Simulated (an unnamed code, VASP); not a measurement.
## MoPb: VASP beside the unnamed code

The input INCAR:

```
SYSTEM = MoPb
ALGO = Normal ; EDIFF = 1E-7
EDIFFG = -0.04 ; ENCUT = 600
GGA = PE ; IBRION = 2
ISIF = 3 ; ISMEAR = 0
LASPH = .True. ; LCHARG = .False.
LREAL = .False. ; LWAVE = .False.
NELM = 80 ; NSW = 90
PREC = Accurate ; SIGMA = 0.1
```

Contents of KPOINTS:

```
k-points
0
Gamma
  6 6 6
  0 0 0
```

Contents of POSCAR:

```
MoPb
1.0
    3.6036517826      0.0000000000      0.0000000000
    0.0000000000      3.6036517826      0.0000000000
    0.0000000000      0.0000000000      3.6036517826
Mo Pb
1 1
Direct
    0.0000000000      0.0000000000      0.0000000000
    0.5000000000      0.5000000000      0.5000000000
```

Input for the unnamed code:

```yaml
crystal:
  lattice:
    - [3.6036517826, 0.0, 0.0]
    - [0.0, 3.6036517826, 0.0]
    - [0.0, 0.0, 3.6036517826]
  atoms:
    - { symbol: Mo, position: [0.0, 0.0, 0.0] }
    - { symbol: Pb, position: [0.5, 0.5, 0.5] }
basis:
  ecutwfc: 420
kpoints:
  mp_grid: { grid: [6, 6, 6] }
hamiltonian:
  xc: pbe
scf:
  occupations: { method: gaussian, width: 0.1 }
  lower_state_search: "off"
output:
  forces: true
  stress: true
  eigenvalues: true
relax:
  adjacent_minimum: "off"
  f_tol: 0.04
  max_steps: 70
  cell: { stress_tol: 0.4 }
```

Alike in both runs: task relaxation of cell and atoms; functional PBE; k mesh 6 × 6 × 6; occupations gaussian, width 0.1 eV; no spin polarisation.

|  | VASP | unnamed code |
| --- | --- | --- |
| version | VASP 6.6.1 | unnamed code |
| potentials or method | VASP PAW PBE potentials, release 64 (Mo_sv, Pb_d), cutoff 600 eV | scalar-relativistic, plane waves, PAW |
| valence electrons in the cell | 28 | 28 |

The unnamed code gave:

| Quantity | Value |
| --- | --- |
| gap on the k mesh at the Fermi level, each at its own relaxed structure (eV) | none |
| relaxed volume (Å³/atom) | 19.83 |
| relaxed cell length with the largest relative difference (Å) | 3.410 |

Task: Which values does VASP return?

Result: gap on the k mesh at the Fermi level, each at its own relaxed structure (eV): none; relaxed volume (Å³/atom): 19.88; relaxed cell length with the largest relative difference (Å): 3.413.

A gap of «none» marks a metal or a gap that the smearing closes.

Spin-orbit coupling is off throughout. Noted on VASP's run: the volume moved by over 15 %.

Cost of the runs:

- unnamed code: 7.9 s of wall time on 1 thread of an Arm Neoverse V1, started by `dft run input.yaml --threads 1 --pin off --max-ram 2560MiB --backend cpu --events-out ev --progress --plain --runs-dir out`.

Each time is that of a single run on a host shared with other jobs, which can slow it. The unnamed code's time covers its whole relaxation, of 5 steps. The unnamed code was a development build. These times show the scale of the cost.
